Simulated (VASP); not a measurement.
Set up this calculation in VASP 6.6.1, as the native input.

```yaml
Task: single point
Functional: PBE
Potentials_or_basis: VASP PAW PBE potentials, release 64 (Ga_d, N)
Cutoff: 520 eV
k_mesh: 12 × 12 × 6
Occupations: gaussian, width 0.05 eV
Spin: no spin polarisation
Dipole_correction: no
Further_INCAR_settings: ALGO = Normal; EDIFF = 1e-06; NBANDS = 26
```

The structure of GaN lies in POSCAR:

```
GaN
1.0
    3.1799996605      0.0000000000      0.0000000000
   -1.5899998303      2.7539604900      0.0000000000
    0.0000000000      0.0000000000      5.1660000000
Ga N
2 2
Direct
    0.3333333333      0.6666666667      0.0580720093
    0.6666666667      0.3333333333      0.5000000000
    0.3333333333      0.6666666667      0.3750000000
    0.6666666667      0.3333333333      0.8750000000
```

This cell differs from its parent crystal: atom 1 (Ga) moved +0.300 Å towards its neighbour atom 3 (N) at 1.937 Å.

These files were run (other wordings do the same):

INCAR

```
PREC     = Accurate       # precision mode
ENCUT    = 520            # plane-wave cutoff, eV
EDIFF    = 1E-6           # SCF threshold, eV
ISMEAR   = 0              # smearing method
SIGMA    = 0.05           # smearing width, eV
LREAL    = False          # projectors in reciprocal space
LASPH    = True           # aspherical terms in the spheres
NELM     = 100            # most SCF steps
ALGO     = Normal         # electronic algorithm
ISIF     = 2              # what is computed and relaxed
LWAVE    = False          # write WAVECAR
LCHARG   = False          # write CHGCAR
GGA      = PE             # functional
NBANDS   = 26             # bands
```

KPOINTS

```
regular mesh
0
Gamma
  12 12 6
```

Potentials or basis: VASP PAW PBE potentials, release 64 (Ga_d, N).

The run is started by

```console
$ cat potpaw_PBE.64/Ga_d/POTCAR potpaw_PBE.64/N/POTCAR > POTCAR
$ mpirun -np 1 vasp_std > vasp.out
```

Results of the run:

```json
{
  "Pressure": "16.5 GPa",
  "Largest force": "11.313 eV/Å",
  "Band gap on the k mesh": "0.89 eV, direct"
}
```

Caveat: the cell differs from its parent crystal (atom 1 (Ga) moved +0.300 Å towards its neighbour atom 3 (N) at 1.937 Å); forces of over 1 eV/Å act on the atoms, so gaps and moduli don't describe the material at rest.

Wall time 3.7 min on 1 thread of AMD EPYC 7R13, on a shared host, peak memory 0.2 GiB.
